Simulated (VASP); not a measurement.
Input of a VASP 6.6.1 run:

INCAR

```
SYSTEM = Ga3SbSe4
  PREC = Accurate
  ENCUT = 500
  EDIFF = 1E-6
  ISMEAR = 0
  SIGMA = 0.15
  LREAL = .FALSE.
  LASPH = .TRUE.
  NELM = 120
  ALGO = Normal
  ISIF = 2
  LWAVE = .FALSE.
  LCHARG = .TRUE.
  GGA = PE
  LELF = .TRUE.
  LVHAR = .TRUE.
  NBANDS = 44
  GGA_COMPAT = .FALSE.
```

KPOINTS

```
regular mesh
0
G
  2 2 3
  0 0 0
```

Contents of POSCAR:

```
Ga3SbSe4
1.0
    8.1400280783     -0.0000000032      0.0000000000
   -4.0700140364      7.0494711049      0.0000000000
    0.0000000000      0.0000000000      5.4153470886
Ga Sb Se
3 1 4
Direct
    0.3254641740      0.0000000000      0.5000000000
    0.0000000000      0.3254641740      0.5000000000
    0.6745358260      0.6745358260      0.5000000000
    0.0000000000      0.0000000000      0.5000000000
    0.0000000000      0.0000000000      0.0000000000
    0.6099541431      0.0000000000      0.5000000000
    0.0000000000      0.6099541431      0.5000000000
    0.3900458569      0.3900458569      0.5000000000
```

Potentials or basis: VASP PAW PBE potentials, release 64 (Ga_d, Sb, Se).

The run is started by

```bash
$ cat potpaw_PBE.64/Ga_d/POTCAR potpaw_PBE.64/Sb/POTCAR potpaw_PBE.64/Se/POTCAR > POTCAR
$ mpirun -np 1 vasp_std > vasp.out
```

**Question.** Estimate the largest force.

**Answer.** 0.024 eV/Å.

**Question.** Predict the pressure.

**Answer.** 0.2 GPa.

**Question.** What does it give for the band gap on the k mesh?

**Answer.** Zero (bands 34 and 35 overlap by 0.61 eV).

Forces in eV/Å, atoms in the order of the input:
```
Ga  -0.022  0.000  0.000
Ga   0.011 -0.019  0.000
Ga   0.011  0.019  0.000
Sb   0.000  0.000  0.000
Se   0.000  0.000  0.000
Se   0.024  0.000  0.000
Se  -0.012  0.020  0.000
Se  -0.012 -0.020  0.000
```

Caveat: the k points lie up to 0.45 Å⁻¹ apart, too coarse for converged energies and pressures of a metal; spin-orbit coupling is left out, which moves the levels of the heavy elements.

Cost: the PBE single point behind this (8 atoms in its input) took 2.5 min on one MPI rank of Intel Xeon 8481C. The host was shared with other jobs.
